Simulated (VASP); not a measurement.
# Ni2H (R-3m) in VASP: single point with PBEsol

Aim: the single point of Ni2H with PBEsol.

Everything below comes from runs of VASP 6.6.1. Logs are shortened: lines on timing, memory, paths and dates and some standing lists are left out, and cuts for length are marked.

## Step 1: The cell of the first run

It takes space group R-3m (No. 166, trigonal). Conventional cell: a = 2.528 Å, b = 2.528 Å, c = 12.426 Å, α = 90.00°, β = 90.00°, γ = 120.00°. Within 2.6 Å of Ni (site symmetry 3m) lie 3 H at 1.81 Å and 12 Ni at 2.48 to 2.59 Å. Within 2.4 Å of H (site symmetry -3m) lie 6 Ni at 1.81 Å.

## Step 2: Single point, PBEsol, collinear spin, ferromagnetic start

Contents of INCAR:

```
ALGO = Normal ; EDIFF = 1E-6
ENCUT = 600 ; GGA = PS
GGA_COMPAT = F ; ISIF = 2
ISMEAR = 0 ; ISPIN = 2
LASPH = T ; LCHARG = F
LMAXMIX = 4 ; LORBIT = 11
LREAL = F ; LWAVE = F
MAGMOM = 2 2 0 ; NBANDS = 22
NELM = 200 ; PREC = Accurate
SIGMA = 0.1
```

Contents of KPOINTS:

```
k-points
0
Gamma
  9 9 9
```

Contents of POSCAR:

```
Ni2H
1.0
    1.2642371755      0.7299076736      4.1420334151
   -1.2642371755      0.7299076736      4.1420334151
    0.0000000000     -1.4598153472      4.1420334151
Ni H
2 1
Direct
    0.7472690500      0.7472690500      0.7472690500
    0.2527309500      0.2527309500      0.2527309500
    0.5000000000      0.5000000000      0.5000000000
```

Potentials or basis: VASP PAW PBE potentials, release 64 (Ni, H).

Started as:

```sh
cat potpaw_PBE.64/Ni/POTCAR potpaw_PBE.64/H/POTCAR > POTCAR
mpirun -np 1 vasp_std > vasp.out
```

OUTCAR:

```text
EDIFF = 1E-6
   ENCUT = 600
   GGA = PS
   ISIF = 2
   ISMEAR = 0
   ISPIN = 2
   LASPH = T
   LORBIT = 11
   LREAL = F
   NELM = 200
   PREC = Accurate

 ion  position               nearest neighbor table
   1  0.747  0.747  0.747-   3 1.81   3 1.81   3 1.81   2 2.48   2 2.48   2 2.48   2 2.59   2 2.59
                             2 2.59
   2  0.253  0.253  0.253-   3 1.81   3 1.81   3 1.81   1 2.48   1 2.48   1 2.48   1 2.59   1 2.59
                             1 2.59
   3  0.500  0.500  0.500-   2 1.81   2 1.81   1 1.81   1 1.81   2 1.81   1 1.81

  LATTYP: Found a trigonal (rhomboedric) cell.
 ALAT       =     4.3917538250
 COS(alpha) =     0.8342661829

  Lattice vectors:

 A1 = (   1.2642371755,   0.7299076736,   4.1420334151)
 A2 = (  -1.2642371755,   0.7299076736,   4.1420334151)
 A3 = (   0.0000000000,  -1.4598153472,   4.1420334151)

Analysis of symmetry for initial positions (statically):
=====================================================================
 Subroutine PRICEL returns:
 Original cell was already a primitive cell.

 Routine SETGRP: Setting up the symmetry group for a
 trigonal (rhombohedral) supercell.

 Subroutine GETGRP returns: Found 12 space group operations
 (whereof 12 operations were pure point group operations)
 out of a pool of 12 trial point group operations.

The static configuration has the point symmetry D_3d.

Analysis of symmetry for dynamics (positions and initial velocities):
=====================================================================
 Subroutine PRICEL returns:
 Original cell was already a primitive cell.

 Routine SETGRP: Setting up the symmetry group for a
 trigonal (rhombohedral) supercell.

 Subroutine GETGRP returns: Found 12 space group operations
 (whereof 12 operations were pure point group operations)
 out of a pool of 12 trial point group operations.

The dynamic configuration has the point symmetry D_3d.

Analysis of structural, dynamic, and magnetic symmetry:
=====================================================================
 Subroutine PRICEL returns:
 Original cell was already a primitive cell.

 Routine SETGRP: Setting up the symmetry group for a
 trigonal (rhombohedral) supercell.

 Subroutine GETGRP returns: Found 12 space group operations
 (whereof 12 operations were pure point group operations)
 out of a pool of 12 trial point group operations.

The overall configuration has the point symmetry D_3d.

 Subroutine INISYM returns: Found 12 space group operations
 (whereof 12 operations are pure point group operations),
 and found     1 'primitive' translations

----------------------------------------------------------------------------------------

                                     Primitive cell

  volume of cell :      22.9330

  direct lattice vectors                    reciprocal lattice vectors
     1.264237175  0.729907674  4.142033415     0.395495410  0.228339381  0.080475771
    -1.264237175  0.729907674  4.142033415    -0.395495410  0.228339381  0.080475771
     0.000000000 -1.459815347  4.142033415     0.000000000 -0.456678763  0.080475771

  length of vectors
     4.391753825  4.391753825  4.391753825     0.463715260  0.463715260  0.463715260

  position of ions in fractional coordinates (direct lattice)
     0.747269050  0.747269050  0.747269050
     0.252730950  0.252730950  0.252730950
     0.500000000  0.500000000  0.500000000

  ion indices of the primitive-cell ions
   primitive index   ion index
                 1           1
                 2           2
                 3           3

----------------------------------------------------------------------------------------

 KPOINTS: k-points

Automatic generation of k-mesh.
 Grid dimensions read from file:
 generate k-points for:    9    9    9

 Generating k-lattice:

  Cartesian coordinates                     Fractional coordinates (reciprocal lattice)
     0.043943934  0.025371042  0.008941752     0.111111111  0.000000000  0.000000000
    -0.043943934  0.025371042  0.008941752     0.000000000  0.111111111  0.000000000
     0.000000000 -0.050742085  0.008941752     0.000000000  0.000000000  0.111111111

  Length of vectors
     0.051523918  0.051523918  0.051523918

  Shift w.r.t. Gamma in fractional coordinates (k-lattice)
     0.000000000  0.000000000  0.000000000

 Subroutine IBZKPT returns following result:
 ===========================================

 Found     85 irreducible k-points:

 Following reciprocal coordinates:
            Coordinates               Weight
  0.000000  0.000000  0.000000      1.000000
  0.111111  0.000000  0.000000      6.000000
  0.222222  0.000000  0.000000      6.000000
  0.333333  0.000000  0.000000      6.000000
  0.444444  0.000000  0.000000      6.000000
  0.111111  0.111111  0.000000      6.000000
[... 16 lines left out ...]
 -0.333333  0.333333  0.000000      6.000000
  0.444444  0.444444  0.000000      6.000000
 [... further k-points ...]
   k-points           NKPTS =     85   k-points in BZ     NKDIM =     85   number of bands    NBANDS=     22
   number of dos      NEDOS =    301   number of ions     NIONS =      3
   total plane-waves  NPLWV =  46656
   dimension x,y,z NGX =    36 NGY =   36 NGZ =   36
   dimension x,y,z NGXF=    72 NGYF=   72 NGZF=   72
   ions per type =               2   1
   NGX,Y,Z   is equivalent  to a cutoff of  13.63, 13.63, 13.63 a.u.
   NGXF,Y,Z  is equivalent  to a cutoff of  27.25, 27.25, 27.25 a.u.
 SYSTEM =  unknown system
   PREC   = accura    normal or accurate (medium, high low for compatibility)
   ISTART =      0    job   : 0-new  1-cont  2-samecut
   ICHARG =      2    charge: 1-file 2-atom 10-const
   ISPIN  =      2    spin polarized calculation?
   LNONCOLLINEAR =      F non collinear calculations
   LSORBIT =      F    spin-orbit coupling
   LASPH  =      T    aspherical Exc in radial PAW
   ENCUT  =  600.0 eV  44.10 Ry    6.64 a.u.   8.77  8.77  8.77*2*pi/ulx,y,z
   NELM   =    200;   NELMIN=  2; NELMDL= -5     # of ELM steps
   EDIFF  = 0.1E-05   stopping-criterion for ELM
   LREAL  =      F    real-space projection
   EDIFFG = 0.1E-04   stopping-criterion for IOM
   NSW    =      0    number of steps for IOM
   IBRION =     -1    ionic relax: 0-MD 1-quasi-New 2-CG
   NFREE  =      0    steps in history (QN), initial steepest desc. (CG)
   ISIF   =      2    stress and relaxation
   ISYM   =      2    0-nonsym 1-usesym 2-fastsym
   POTIM  = 0.5000    time-step for ionic-motion
   TEBEG  =    0.0;   TEEND  =   0.0 temperature during run
   PSTRESS=    0.0 pullay stress
   NELECT =      21.0000    total number of electrons
   NUPDOWN=      -1.0000    fix difference up-down
   EMIN   =  10.00;   EMAX   =-10.00  energy-range for DOS
   EFERMI =   0.00;   METHOD = LEGACY
   ISMEAR =     0;   SIGMA  =   0.10  broadening in eV -4-tet -1-fermi 0-gaus
   EFERMI_NEDOS =   21; number of points for ismear=-14 and -15
   IALGO  =     38    algorithm
   IMIX   =      4    mixing-type and parameters
     AMIX     =   0.40;   BMIX     =  1.00
     AMIX_MAG =   1.60;   BMIX_MAG =  1.00
  volume/ion in A,a.u.               =       7.64        51.59
  Fermi-wavevector in a.u.,A,eV,Ry     =   1.589745  3.004183 34.385859  2.527289
  Thomas-Fermi vector in A             =   2.688547
   LORBIT       =     11    0 simple, 1 ext, 2 COOP (PROOUT), +10 PAW based schemes
   GGA     = PS    functional components
   LHFCALC =     F    Hartree Fock is set to
   AEXX    =    0.0000 exact exchange contribution
   IVDW    =     0    specifies the selected vdW correction
   LEPSILON=     F    determine dielectric tensor
   LRPA    =     F    only Hartree local field effects (RPA)
 spin polarized calculation
 Gauss-broadening in eV      SIGMA  =   0.10
  energy-cutoff  :      600.00
  volume of cell :       22.93
 maximum number of plane-waves:       779
   NGX = 17   NGY = 17   NGZ = 17

 number of electron      20.9999999 magnetization       0.1967804

 Free energy of the ion-electron system (eV)
  ---------------------------------------------------
  ext. energy  EPLUGINS =         0.00000000
  ---------------------------------------------------
  free energy    TOTEN  =       -15.77748692 eV

  energy without entropy =      -15.76130716  energy(sigma->0) =      -15.76939704

 E-fermi :   9.3638     XC(G=0): -13.5525

 val. band max:        9.3633501961   @ k =  -0.2222  -0.4444   0.1111
 cond. band min:       9.3647868437   @ k =  -0.2222   0.2222   0.1111
 fundamental gap:      0.0014366476
 Fermi energy:         9.3637537976

 spin component 1

 k-point     1 :       0.0000    0.0000    0.0000
  band No.  band energies     occupation
      1      -2.1461      1.00000
      2       4.5923      1.00000
      3       6.4527      1.00000
      4       7.2242      1.00000
      5       7.2242      1.00000
      6       7.3594      1.00000
[... 574 lines left out ...]
      6       7.2475      1.00000
[... 14 lines left out ...]
     21      32.5597      0.00000
     22      34.5968      0.00000

 [... further k-points ...]

 spin component 2

 k-point     1 :       0.0000    0.0000    0.0000
  band No.  band energies     occupation
      1      -2.1501      1.00000
      2       4.6549      1.00000
      3       6.4542      1.00000
      4       7.3142      1.00000
      5       7.3142      1.00000
      6       7.4797      1.00000
[... 574 lines left out ...]
      6       7.3400      1.00000
[... 14 lines left out ...]
     21      32.5734      0.00000
     22      34.6066      0.00000

 [... further k-points ...]

------------------------ aborting loop because EDIFF is reached ----------------------------------------

  FORCE on cell =-STRESS in cart. coord.  units (eV):
  Direction    XX          YY          ZZ          XY          YZ          ZX
  --------------------------------------------------------------------------------------
  -------------------------------------------------------------------------------------
  Total       -0.2864605     -0.2864605     -0.2254917      0.0000000      0.0000000      0.0000000
  in kB      -20.0130809    -20.0130809    -15.7536014      0.0000000      0.0000000      0.0000000
  external PRESSURE =     -18.5932544 kB  Pullay stress =       0.0000000 kB

 VOLUME and BASIS-vectors are now :
 -----------------------------------------------------------------------------
  energy-cutoff  :      600.00
  volume of cell :       22.93
      direct lattice vectors                 reciprocal lattice vectors
     1.264237175  0.729907674  4.142033415     0.395495410  0.228339381  0.080475771
    -1.264237175  0.729907674  4.142033415    -0.395495410  0.228339381  0.080475771
     0.000000000 -1.459815347  4.142033415     0.000000000 -0.456678763  0.080475771

 POSITION                                       TOTAL-FORCE (eV/Angst)
 -----------------------------------------------------------------------------------
      0.00000      0.00000      9.28564         0.000000      0.000000     -0.033353
      0.00000      0.00000      3.14046         0.000000     -0.000000      0.033353
      0.00000      0.00000      6.21305        -0.000000      0.000000      0.000000
 -----------------------------------------------------------------------------------
    total drift:                                0.000000      0.000000      0.000000

  FREE ENERGIE OF THE ION-ELECTRON SYSTEM (eV)
  ---------------------------------------------------
  free  energy   TOTEN  =       -15.7774869157 eV

  energy  without entropy=      -15.7613071649  energy(sigma->0) =      -15.76939704

 total charge

# of ion       s       p       d       tot
------------------------------------------
    1        0.464   0.537   8.427   9.428
    2        0.464   0.537   8.427   9.428
    3        0.498   0.042   0.000   0.540
--------------------------------------------------
tot          1.425   1.116  16.854  19.395

 magnetization (x)

# of ion       s       p       d       tot
------------------------------------------
    1       -0.001  -0.003   0.106   0.101
    2       -0.001  -0.003   0.106   0.101
    3       -0.001  -0.000   0.000  -0.001
--------------------------------------------------
tot         -0.003  -0.007   0.212   0.202
```

Wall time 4.3 min (1 thread of Intel Xeon 8481C, shared host); peak memory 0.29 GiB.

Results:

```
Free energy                                           : -15.7775 eV
Pressure                                              : -1.9 GPa
Largest force                                         : 0.033 eV/Å
Net moment                                            : 0.20 μB per cell
Site moments                                          : Ni +0.10; H -0.00 μB
Valence electrons inside the program's atomic spheres : Ni 9.43; H 0.54
```

Forces in eV/Å, atoms in the order of the input:
```
Ni   0.000  0.000 -0.033
Ni   0.000  0.000  0.033
H    0.000  0.000  0.000
```

Stress tensor (GPa, compression positive):
```
-2.00  0.00  0.00
 0.00 -2.00  0.00
 0.00  0.00 -1.58
```

Levels at points of the mesh, in eV from the Fermi level:
Spin up:
```
           k point  band 9  band 10  band 11  band 12  band 13  band 14
(0.00, 0.00, 0.00)   -0.99    -0.99    -0.25    -0.25     4.82    14.89
```
Spin down:
| k point | band 9 | band 10 | band 11 | band 12 | band 13 | band 14 |
| --- | --- | --- | --- | --- | --- | --- |
| (0.00, 0.00, 0.00) | -0.90 | -0.90 | -0.13 | -0.13 | 4.90 | 14.88 |

Caveat: the PAW data sets were made with another functional, which shifts forces and pressure a little.
